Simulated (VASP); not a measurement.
Write the native input for VASP 6.6.1 that does the following.

* Task: single point
* Functional: revPBE
* Potentials or basis: VASP PAW PBE potentials, release 64 (N)
* Cutoff: 520 eV
* k mesh: 1 × 1 × 1
* Occupations: fermi-dirac, width 0.01 eV
* Spin: no spin polarisation
* Dipole correction: no
* Further INCAR settings: ALGO = Normal; EDIFF = 1e-06; NBANDS = 12; NELMDL = -8

The structure of N2 lies in POSCAR:

```
N
1.0
   12.0000000000      0.0000000000      0.0000000000
    0.0000000000     12.3000000000      0.0000000000
    0.0000000000      0.0000000000     12.6000000000
N
2
Direct
    0.5000000000      0.5000000000      0.4561425815
    0.5000000000      0.5000000000      0.5438574185
```

One way to write it, as run:

INCAR

```
SYSTEM = N
ALGO = Normal ; EDIFF = 1E-6
ENCUT = 520 ; GGA = RE
GGA_COMPAT = .False. ; ISIF = 2
ISMEAR = -1 ; LASPH = .True.
LCHARG = .False. ; LREAL = .False.
LWAVE = .False. ; NBANDS = 12
NELM = 120 ; NELMDL = -8
PREC = Accurate ; SIGMA = 0.01
```

KPOINTS

```
k-points
0
Gamma
  1 1 1
  0 0 0
```

Potentials or basis: VASP PAW PBE potentials, release 64 (N).

Run with:

```sh
$ cat potpaw_PBE.64/N/POTCAR > POTCAR
$ mpirun -np 1 vasp_gam > vasp.out
```

It gave:

```json
{"Largest force": "1.746 eV/Å", "Gap between the frontier levels": "8.19 eV"}
```

Caveat: the standard files for N, O and F lose accuracy on very short bonds; the PAW data sets were made with another functional, which shifts forces and pressure a little.

It took 86 s on 1 thread of Intel(R) Xeon(R) 6975P-C (Granite Rapids) (shared host), peak memory 1.2 GiB.
